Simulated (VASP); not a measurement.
# P (Pm-3m) in VASP: notebook, part 2 of 2

VASP 6.6.1.

### Step 3. Relaxation of cell and atoms, LDA, target pressure 48 GPa, at which the enthalpy is minimised

This run uses another cell than the first one, of 9.39 Å³/atom.

INCAR reads:

```
SYSTEM = P
ALGO = Normal
EDIFF = 1E-7
EDIFFG = -0.004
ENCUT = 500
GGA = CA
GGA_COMPAT = .FALSE.
IBRION = 2
ISIF = 3
ISMEAR = 0
LASPH = .TRUE.
LCHARG = .FALSE.
LREAL = .FALSE.
LWAVE = .FALSE.
NELM = 120
NELMIN = 4
NSW = 70
PREC = Accurate
PSTRESS = 480.0
SIGMA = 0.1
```

KPOINTS reads:

```
k-points
0
G
  20 20 20
  0 0 0
```

POSCAR reads:

```
P
1.0
    2.1100524278      0.0000000000      0.0000000000
    0.0000000000      2.1100524278      0.0000000000
    0.0000000000      0.0000000000      2.1100524278
P
1
Direct
    0.0000000000      0.0000000000      0.0000000000
```

Potentials or basis: VASP PAW LDA potentials, release 64 (P).

The run is started by

```
> cat potpaw_LDA.64/P/POTCAR > POTCAR
> mpirun -np 1 vasp_std > vasp.out
```

OUTCAR:

```text
SYSTEM = P
   EDIFF = 1E-7
   EDIFFG = -0.004
   ENCUT = 500
   GGA = CA
   IBRION = 2
   ISIF = 3
   ISMEAR = 0
   LASPH = .TRUE.
   LREAL = .FALSE.
   NELM = 120
   NELMIN = 4
   NSW = 70
   PREC = Accurate
   PSTRESS = 480.0

 ion  position               nearest neighbor table
   1  0.000  0.000  0.000-

  LATTYP: Found a simple cubic cell.
 ALAT       =     2.1100524278

  Lattice vectors:

 A1 = (   2.1100524278,   0.0000000000,   0.0000000000)
 A2 = (   0.0000000000,   2.1100524278,   0.0000000000)
 A3 = (   0.0000000000,   0.0000000000,   2.1100524278)

Analysis of symmetry for initial positions (statically):
=====================================================================
 Subroutine PRICEL returns:
 Original cell was already a primitive cell.

 Routine SETGRP: Setting up the symmetry group for a
 simple cubic supercell.

 Subroutine GETGRP returns: Found 48 space group operations
 (whereof 48 operations were pure point group operations)
 out of a pool of 48 trial point group operations.

The static configuration has the point symmetry O_h .

Analysis of symmetry for dynamics (positions and initial velocities):
=====================================================================
 Subroutine PRICEL returns:
 Original cell was already a primitive cell.

 Routine SETGRP: Setting up the symmetry group for a
 simple cubic supercell.

 Subroutine GETGRP returns: Found 48 space group operations
 (whereof 48 operations were pure point group operations)
 out of a pool of 48 trial point group operations.

The dynamic configuration has the point symmetry O_h .

 Subroutine INISYM returns: Found 48 space group operations
 (whereof 48 operations are pure point group operations),
 and found     1 'primitive' translations

----------------------------------------------------------------------------------------

                                     Primitive cell

  volume of cell :       9.3946

  direct lattice vectors                    reciprocal lattice vectors
     2.110052428  0.000000000  0.000000000     0.473921874  0.000000000  0.000000000
     0.000000000  2.110052428  0.000000000     0.000000000  0.473921874  0.000000000
     0.000000000  0.000000000  2.110052428     0.000000000  0.000000000  0.473921874

  length of vectors
     2.110052428  2.110052428  2.110052428     0.473921874  0.473921874  0.473921874

  position of ions in fractional coordinates (direct lattice)
     0.000000000  0.000000000  0.000000000

  ion indices of the primitive-cell ions
   primitive index   ion index
                 1           1

----------------------------------------------------------------------------------------

 KPOINTS: k-points

Automatic generation of k-mesh.
 Grid dimensions read from file:
 generate k-points for:   20   20   20

 Generating k-lattice:

  Cartesian coordinates                     Fractional coordinates (reciprocal lattice)
     0.023696094  0.000000000  0.000000000     0.050000000  0.000000000  0.000000000
     0.000000000  0.023696094  0.000000000     0.000000000  0.050000000  0.000000000
     0.000000000  0.000000000  0.023696094     0.000000000  0.000000000  0.050000000

  Length of vectors
     0.023696094  0.023696094  0.023696094

  Shift w.r.t. Gamma in fractional coordinates (k-lattice)
     0.000000000  0.000000000  0.000000000

 Subroutine IBZKPT returns following result:
 ===========================================

 Found    286 irreducible k-points:

 Following reciprocal coordinates:
            Coordinates               Weight
  0.000000  0.000000  0.000000      1.000000
  0.050000  0.000000  0.000000      6.000000
  0.100000  0.000000  0.000000      6.000000
  0.150000  0.000000  0.000000      6.000000
  0.200000  0.000000  0.000000      6.000000
  0.250000  0.000000  0.000000      6.000000
[... 16 lines left out ...]
  0.150000  0.100000  0.000000     24.000000
  0.200000  0.100000  0.000000     24.000000
 [... further k-points ...]
   k-points           NKPTS =    286   k-points in BZ     NKDIM =    286   number of bands    NBANDS=      6
   number of dos      NEDOS =    301   number of ions     NIONS =      1
   total plane-waves  NPLWV =   4096
   dimension x,y,z NGX =    16 NGY =   16 NGZ =   16
   dimension x,y,z NGXF=    32 NGYF=   32 NGZF=   32
   ions per type =               1
   NGX,Y,Z   is equivalent  to a cutoff of  12.61, 12.61, 12.61 a.u.
   NGXF,Y,Z  is equivalent  to a cutoff of  25.21, 25.21, 25.21 a.u.
 SYSTEM =  P
   PREC   = accura    normal or accurate (medium, high low for compatibility)
   ISTART =      0    job   : 0-new  1-cont  2-samecut
   ICHARG =      2    charge: 1-file 2-atom 10-const
   ISPIN  =      1    spin polarized calculation?
   LNONCOLLINEAR =      F non collinear calculations
   LSORBIT =      F    spin-orbit coupling
   LASPH  =      T    aspherical Exc in radial PAW
   ENCUT  =  500.0 eV  36.75 Ry    6.06 a.u.   3.85  3.85  3.85*2*pi/ulx,y,z
   NELM   =    120;   NELMIN=  4; NELMDL= -5     # of ELM steps
   EDIFF  = 0.1E-06   stopping-criterion for ELM
   LREAL  =      F    real-space projection
   EDIFFG = -.4E-02   stopping-criterion for IOM
   NSW    =     70    number of steps for IOM
   IBRION =      2    ionic relax: 0-MD 1-quasi-New 2-CG
   NFREE  =      1    steps in history (QN), initial steepest desc. (CG)
   ISIF   =      3    stress and relaxation
   ISYM   =      2    0-nonsym 1-usesym 2-fastsym
   POTIM  = 0.5000    time-step for ionic-motion
   TEBEG  =    0.0;   TEEND  =   0.0 temperature during run
   PSTRESS=  480.0 pullay stress
   NELECT =       5.0000    total number of electrons
   NUPDOWN=      -1.0000    fix difference up-down
   EMIN   =  10.00;   EMAX   =-10.00  energy-range for DOS
   EFERMI =   0.00;   METHOD = LEGACY
   ISMEAR =     0;   SIGMA  =   0.10  broadening in eV -4-tet -1-fermi 0-gaus
   EFERMI_NEDOS =   21; number of points for ismear=-14 and -15
   IALGO  =     38    algorithm
   IMIX   =      4    mixing-type and parameters
     AMIX     =   0.40;   BMIX     =  1.00
     AMIX_MAG =   1.60;   BMIX_MAG =  1.00
  volume/ion in A,a.u.               =       9.39        63.40
  Fermi-wavevector in a.u.,A,eV,Ry     =   1.326697  2.507093 23.947936  1.760124
  Thomas-Fermi vector in A             =   2.456064
   LORBIT       =      0    0 simple, 1 ext, 2 COOP (PROOUT), +10 PAW based schemes
   GGA     = CA    functional components
   LHFCALC =     F    Hartree Fock is set to
   AEXX    =    0.0000 exact exchange contribution
   IVDW    =     0    specifies the selected vdW correction
   LEPSILON=     F    determine dielectric tensor
   LRPA    =     F    only Hartree local field effects (RPA)
 conjugate gradient relaxation of ions
 non-spin polarized calculation
 Gauss-broadening in eV      SIGMA  =   0.10
  energy-cutoff  :      500.00
  volume of cell :        9.39
 maximum number of plane-waves:       280
 NGX is ok and might be reduce to    16

--------------------------------------- Ionic step        1  -------------------------------------------

 number of electron       5.0000001 magnetization

 Free energy of the ion-electron system (eV)
  ---------------------------------------------------
  ext. energy  EPLUGINS =         0.00000000
  ---------------------------------------------------
  free energy    TOTEN  =        -4.83543314 eV

  energy without entropy =       -4.83421639  energy(sigma->0) =       -4.83482477

------------------------ aborting loop because EDIFF is reached ----------------------------------------

  FORCE on cell =-STRESS in cart. coord.  units (eV):
  Direction    XX          YY          ZZ          XY          YZ          ZX
  --------------------------------------------------------------------------------------
  -------------------------------------------------------------------------------------
  Total        6.9670792      6.9670792      6.9670792      0.0000000      0.0000000      0.0000000
  in kB     1188.1782237   1188.1782237   1188.1782237      0.0000000      0.0000000      0.0000000
  external PRESSURE =     708.1782237 kB  Pullay stress =     480.0000000 kB
[... 24 lines left out ...]
--------------------------------------- Ionic step        2  -------------------------------------------

 number of electron       4.9999995 magnetization

 E-fermi :   8.1310     XC(G=0): -10.9295

 val. band max:        8.1129063606   @ k =   0.2000   0.2000   0.0000
 cond. band min:       8.1434372706   @ k =   0.2000   0.2000   0.0500
 fundamental gap:      0.0305309099
 Fermi energy:         8.1309595194

 k-point     1 :       0.0000    0.0000    0.0000
  band No.  band energies     occupation
      1      -7.3096      2.00000
      2      12.4718      0.00000
      3      12.4718      0.00000
      4      12.4718      0.00000
      5      15.0771      0.00000
      6      15.0771      0.00000
[... 317 lines left out ...]
--------------------------------------- Ionic step        5  -------------------------------------------

 number of electron       5.0000003 magnetization

 Free energy of the ion-electron system (eV)
  ---------------------------------------------------
  ext. energy  EPLUGINS =         0.00000000
  ---------------------------------------------------
  free energy    TOTEN  =        -5.68795963 eV

  energy without entropy =       -5.68528629  energy(sigma->0) =       -5.68662296

 E-fermi :  13.9000     XC(G=0): -12.5778

 val. band max:       13.8954775872   @ k =   0.1500   0.1500   0.1000
 cond. band min:      13.9158255086   @ k =   0.1500   0.0000   0.0000
 fundamental gap:      0.0203479214
 Fermi energy:        13.9000225191

 k-point     1 :       0.0000    0.0000    0.0000
  band No.  band energies     occupation
      1      -5.6242      2.00000
      2      20.2758      0.00000
      3      20.2758      0.00000
      4      20.4479      0.00000
      5      20.4479      0.00000
      6      20.4479      0.00000
[... 239 lines left out ...]
  energy  without entropy=       -5.6852862880  energy(sigma->0) =       -5.68662296

  enthalpy is  TOTEN    =        -2.3554879769 eV   P V=        3.3324716566

 reached required accuracy - stopping structural energy minimisation
```

OSZICAR:

```text
N       E                     dE             d eps       ncg     rms          rms(c)
DAV:   1     0.313371725641E+01    0.31337E+01   -0.23887E+03  3804   0.611E+02
DAV:   2    -0.484068752275E+01   -0.79744E+01   -0.75198E+01  5124   0.735E+01
DAV:   3    -0.490669823279E+01   -0.66011E-01   -0.65543E-01  4014   0.782E+00
DAV:   4    -0.490678773655E+01   -0.89504E-04   -0.89496E-04  5406   0.280E-01
[... 35 lines left out ...]
       N       E                     dE             d eps       ncg     rms          rms(c)
DAV:   1    -0.568804186360E+01    0.12724E-01   -0.28017E-03  4098   0.378E-01    0.890E-02
DAV:   2    -0.568798463487E+01    0.57229E-04   -0.40986E-05  3750   0.582E-02    0.474E-02
DAV:   3    -0.568795970689E+01    0.24928E-04   -0.45590E-05  4170   0.467E-02    0.125E-02
DAV:   4    -0.568795963354E+01    0.73353E-07   -0.13077E-07  4164   0.403E-03
   5 F= -.23554880E+01 E0= -.23541513E+01  d E =-.334614E+00
```

CONTCAR:

```text
P
   1.00000000000000
     2.2322625319839027    0.0000000000000000    0.0000000000000000
     0.0000000000000000    2.2322625319839027    0.0000000000000000
    -0.0000000000000000    0.0000000000000000    2.2322625319839027
  P
     1
Direct
     0.0000000000000000    0.0000000000000000    0.0000000000000000

  0.00000000E+00  0.00000000E+00  0.00000000E+00
```

Wall time 22 s (1 thread of Intel Xeon 8481C, shared host); peak memory 0.12 GiB.

What came out:

* Free energy: -5.6880 eV
* Relaxed volume: 11.12 Å³/atom
* Relaxed cell: a = 2.232 Å, b = 2.232 Å, c = 2.232 Å, α = 90.00°, β = 90.00°, γ = 90.00°
* Space group after relaxing (to 0.1 Å): Pm-3m (No. 221)
* Energy change on relaxing (the run minimises the enthalpy): -852.5 meV/atom
* Ionic steps: 5
* Pressure after relaxing: 48.0 GPa
* Band gap on the k mesh: zero (an odd number of electrons rules out a gap without spin polarisation)

The path:
```
step  energy change (eV)  largest force (eV/Å)  pressure (GPa)  volume (Å³)
   1              0.0000                0.0000          118.82         9.39
   2             -1.1097                0.0000          -12.88        16.25
   3             -0.9255                0.0000           41.22        11.39
   4             -0.8653                0.0000           46.83        11.17
   5             -0.8525                0.0000           47.99        11.12
```

Final structure:
```
P
1.0
     2.23226    0.00000    0.00000
     0.00000    2.23226    0.00000
     0.00000    0.00000    2.23226
P
1
Direct
  0.00000 0.00000 0.00000
```

Levels at points of the mesh, in eV from the Fermi level:
| k point | band 1 | band 2 | band 3 | band 4 | band 5 | band 6 |
| --- | --- | --- | --- | --- | --- | --- |
| (0.00, 0.00, 0.00) | -19.52 | 6.38 | 6.38 | 6.55 | 6.55 | 6.55 |
| (0.50, 0.00, 0.00) | -13.68 | -11.24 | 9.58 | 10.65 | 10.65 | 15.52 |
| (0.50, 0.50, 0.00) | -7.16 | -6.69 | -6.69 | -0.93 | 14.57 | 18.74 |
| (0.50, 0.50, 0.50) | -2.47 | -2.47 | -2.47 | 1.94 | 3.64 | 3.64 |

Caveat: the cell is relaxed towards a set pressure, so the run minimises the enthalpy, not the energy; the volume moved by over 15 % at a fixed basis, so the end points are rough; an odd number of electrons without spin polarisation forces a metal; a magnetic or distorted state may lie lower.

### Step 4. Relaxation of cell and atoms, LDA, target pressure 48 GPa, at which the enthalpy is minimised

This run uses another cell than the first one, of 11.14 Å³/atom.

INCAR reads:

```
SYSTEM = P
  PREC = Accurate
  ENCUT = 500
  EDIFF = 1E-7
  ISMEAR = 0
  SIGMA = 0.1
  LREAL = .False.
  LASPH = .True.
  NELM = 120
  ALGO = Normal
  ISIF = 3
  LWAVE = .False.
  LCHARG = .False.
  IBRION = 2
  NSW = 70
  EDIFFG = -0.004
  PSTRESS = 480.0
  GGA_COMPAT = .False.
  NELMIN = 4
```

KPOINTS reads:

```
Automatic mesh
0
Gamma
  20 20 20
  0 0 0
```

POSCAR reads:

```
P
1.0
    2.2334152283      0.0000000000      0.0000000000
    0.0000000000      2.2334152283      0.0000000000
    0.0000000000      0.0000000000      2.2334152283
P
1
Direct
    0.0000000000      0.0000000000      0.0000000000
```

The run is started by

```
> cat potpaw_LDA.64/P/POTCAR > POTCAR
> mpirun -np 1 vasp_std > vasp.out
```

Wall time 12 s (1 thread of Intel Xeon 8481C, shared host); peak memory 0.12 GiB.

The run converged. Its results:

| Quantity | Value |
| --- | --- |
| Free energy | -5.6884 eV |
| Relaxed volume | 11.12 Å³/atom |
| Relaxed cell | a = 2.232 Å, b = 2.232 Å, c = 2.232 Å, α = 90.00°, β = 90.00°, γ = 90.00° |
| Space group after relaxing (to 0.1 Å) | Pm-3m (No. 221) |
| Energy change on relaxing (the run minimises the enthalpy) | +5.5 meV/atom |
| Ionic steps | 3 |
| Pressure after relaxing | 48.0 GPa |
| Band gap on the k mesh | zero (an odd number of electrons rules out a gap without spin polarisation) |

The path:
| step | energy change (eV) | largest force (eV/Å) | pressure (GPa) | volume (Å³) |
| --- | --- | --- | --- | --- |
| 1 | 0.0000 | 0.0000 | 47.49 | 11.14 |
| 2 | 0.0171 | 0.0000 | 49.05 | 11.08 |
| 3 | 0.0055 | 0.0000 | 48.00 | 11.12 |

Final structure:
```
CELL_PARAMETERS angstrom
2.23219 0.00000 0.00000
0.00000 2.23219 0.00000
0.00000 0.00000 2.23219
ATOMIC_POSITIONS crystal
P 0.00000 0.00000 0.00000
```

Levels at points of the mesh, in eV from the Fermi level:
| k point | band 1 | band 2 | band 3 | band 4 | band 5 | band 6 |
| --- | --- | --- | --- | --- | --- | --- |
| (0.00, 0.00, 0.00) | -19.53 | 6.38 | 6.38 | 6.55 | 6.55 | 6.55 |
| (0.50, 0.00, 0.00) | -13.68 | -11.24 | 9.58 | 10.65 | 10.65 | 15.52 |
| (0.50, 0.50, 0.00) | -7.16 | -6.69 | -6.69 | -0.93 | 14.57 | 18.74 |
| (0.50, 0.50, 0.50) | -2.47 | -2.47 | -2.47 | 1.94 | 3.64 | 3.64 |

Caveat: the cell is relaxed towards a set pressure, so the run minimises the enthalpy, not the energy; an odd number of electrons without spin polarisation forces a metal; a magnetic or distorted state may lie lower.

### Step 5. Relaxation of cell and atoms, LDA, target pressure 200 GPa, at which the enthalpy is minimised

This run uses another cell than the first one, of 8.32 Å³/atom.

INCAR reads:

```
SYSTEM = P
PREC = Accurate
ENCUT = 500
EDIFF = 1E-7
ISMEAR = 0
SIGMA = 0.1
LREAL = .False.
LASPH = .True.
NELM = 120
ALGO = Normal
ISIF = 3
LWAVE = .False.
LCHARG = .False.
IBRION = 2
NSW = 70
EDIFFG = -0.004
PSTRESS = 2000.0
GGA_COMPAT = .False.
NELMIN = 4
```

KPOINTS reads:

```
regular mesh
0
Gamma
  20 20 20
  0 0 0
```

POSCAR reads:

```
P
1.0
    2.0259740285      0.0000000000      0.0000000000
    0.0000000000      2.0259740285      0.0000000000
    0.0000000000      0.0000000000      2.0259740285
P
1
Direct
    0.0000000000      0.0000000000      0.0000000000
```

The run is started by

```
> cat potpaw_LDA.64/P/POTCAR > POTCAR
> mpirun -np 1 vasp_std > vasp.out
```

Wall time 11 s (1 thread of Intel Xeon 8481C, shared host); peak memory 0.12 GiB.

The run converged. Its results:

* Free energy: -3.7605 eV
* Relaxed volume: 8.29 Å³/atom
* Relaxed cell: a = 2.024 Å, b = 2.024 Å, c = 2.024 Å, α = 90.00°, β = 90.00°, γ = 90.00°
* Space group after relaxing (to 0.1 Å): Pm-3m (No. 221)
* Energy change on relaxing (the run minimises the enthalpy): +28.4 meV/atom
* Ionic steps: 3
* Pressure after relaxing: 200.0 GPa
* Band gap on the k mesh: zero (an odd number of electrons rules out a gap without spin polarisation)

The path:
```
step  energy change (eV)  largest force (eV/Å)  pressure (GPa)  volume (Å³)
   1              0.0000                0.0000          197.78         8.32
   2              0.1757                0.0000          211.41         8.18
   3              0.0284                0.0000          199.98         8.29
```

Final structure:
```
P
1.0
     2.02411    0.00000    0.00000
     0.00000    2.02411    0.00000
     0.00000    0.00000    2.02411
P
1
Direct
  0.00000 0.00000 0.00000
```

Levels at points of the mesh, in eV from the Fermi level:
| k point | band 1 | band 2 | band 3 | band 4 | band 5 | band 6 |
| --- | --- | --- | --- | --- | --- | --- |
| (0.00, 0.00, 0.00) | -23.06 | 6.18 | 6.18 | 9.25 | 9.25 | 9.25 |
| (0.50, 0.00, 0.00) | -15.21 | -14.06 | 10.26 | 15.31 | 15.31 | 17.53 |
| (0.50, 0.50, 0.00) | -7.93 | -7.93 | -6.24 | -3.00 | 21.48 | 21.72 |
| (0.50, 0.50, 0.50) | -2.08 | -2.08 | -2.08 | 2.68 | 2.68 | 2.68 |

Caveat: the cell is relaxed towards a set pressure, so the run minimises the enthalpy, not the energy; an odd number of electrons without spin polarisation forces a metal; a magnetic or distorted state may lie lower.

### Step 6. Summary

| task | cell | gap on the mesh (eV) | pressure (GPa) |
| --- | --- | --- | --- |
| single point | a = 2.414 Å, 1 atom | none | -0.1 |
| relaxation of cell and atoms | relaxed to 48 GPa from a = 2.110 Å, 1 atom | none | 48.0 |
| relaxation of cell and atoms | relaxed to 48 GPa from a = 2.233 Å, 1 atom | none | 48.0 |
| relaxation of cell and atoms | relaxed to 200 GPa from a = 2.026 Å, 1 atom | none | 200.0 |

Alike in all rows: level LDA; potentials or basis VASP PAW LDA potentials, release 64 (P); no spin polarisation; k mesh 20 × 20 × 20; cutoff (eV) 500; smearing gaussian 0.1 eV.

Caveats: an odd number of electrons without spin polarisation forces a metal; a magnetic or distorted state may lie lower; the cell is relaxed towards a set pressure, so the run minimises the enthalpy, not the energy (at least some runs); the volume moved by over 15 % at a fixed basis, so the end points are rough (at least some runs).

Total energies depend on the potentials used, so only differences within one code and one set of settings carry meaning.

The gap in the log of VASP goes by the Fermi energy; the results here count the filled bands.